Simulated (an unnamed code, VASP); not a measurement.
**Two plane-wave programs on KRhCl2F6**

The input INCAR:

```
PREC = Accurate
ENCUT = 520
EDIFF = 1E-6
ISMEAR = 1
SIGMA = 0.001
LREAL = False
LASPH = True
NELM = 100
ALGO = Normal
ISIF = 2
LWAVE = False
LCHARG = False
GGA = PE
NBANDS = 51
```

File KPOINTS:

```
Automatic mesh
0
Gamma
  4 4 4
```

POSCAR

```
KRhCl2F6
1.0
    0.0000000000      4.1163360000      4.1163360000
    4.1163360000      0.0000000000      4.1163360000
    4.1163360000      4.1163360000      0.0000000000
K F Rh Cl
1 6 1 2
Direct
    0.5000000000      0.5000000000      0.5000000000
    0.7760000000      0.2240000000      0.2240000000
    0.2240000000      0.7760000000      0.2240000000
    0.2240000000      0.7760000000      0.7760000000
    0.7760000000      0.2240000000      0.7760000000
    0.2240000000      0.2240000000      0.7760000000
    0.7760000000      0.7760000000      0.2240000000
    0.0000000000      0.0000000000      0.0000000000
    0.2500000000      0.2500000000      0.2500000000
    0.7500000000      0.7500000000      0.7500000000
```

Input for the unnamed code:

```yaml
crystal:
  lattice:
    - [0.0, 4.116336, 4.116336]
    - [4.116336, 0.0, 4.116336]
    - [4.116336, 4.116336, 0.0]
  atoms:
    - { symbol: K, position: [0.5, 0.5, 0.5] }
    - { symbol: F, position: [0.776, 0.224, 0.224] }
    - { symbol: F, position: [0.224, 0.776, 0.224] }
    - { symbol: F, position: [0.224, 0.776, 0.776] }
    - { symbol: F, position: [0.776, 0.224, 0.776] }
    - { symbol: F, position: [0.224, 0.224, 0.776] }
    - { symbol: F, position: [0.776, 0.776, 0.224] }
    - { symbol: Rh, position: [0.0, 0.0, 0.0] }
    - { symbol: Cl, position: [0.25, 0.25, 0.25] }
    - { symbol: Cl, position: [0.75, 0.75, 0.75] }
  symmetry: { tolerance: 0.0003 }
kpoints:
  mp_grid: { grid: [4, 4, 4], shift: [0, 0, 0] }
magnetization:
  spin_polarized: false
scf:
  occupations: { method: methfessel_paxton, width: 0.001 }
hamiltonian:
  pseudopotentials: { kind: paw }
  xc: pbe
basis:
  ecutwfc: "51.4 Ry"
output:
  forces: true
  stress: true
  eigenvalues: true
```

Alike in both runs: task single point; functional PBE; k mesh 4 × 4 × 4; occupations methfessel-paxton of order 1, width 0.001 eV; no spin polarisation.

|  | VASP | unnamed code |
| --- | --- | --- |
| version | VASP 6.6.1 | unnamed code |
| potentials or method | VASP PAW PBE potentials, release 64 (K_sv, F, Rh_pv, Cl) | PAW plane waves |
| plane-wave cutoff (eV) | 520 | 699 |
| valence electrons in the cell | 80 | 82 |

The unnamed code gave:

| Property | Result |
| --- | --- |
| pressure (GPa) | 15.4 |
| rms of the force components (eV/Å) | 0.197 |

Q: Estimate VASP's values.

A: Pressure (GPa): 15.8; rms of the force components (eV/Å): 0.163.

Atom by atom the forces differ by 0.034 eV/Å (rms over components). With one functional, cell and mesh, what is left measures potentials, basis and numerics. VASP's potentials hold 80 valence electrons a cell and the unnamed code's 82, so a difference there can come from the potentials and not from the codes.
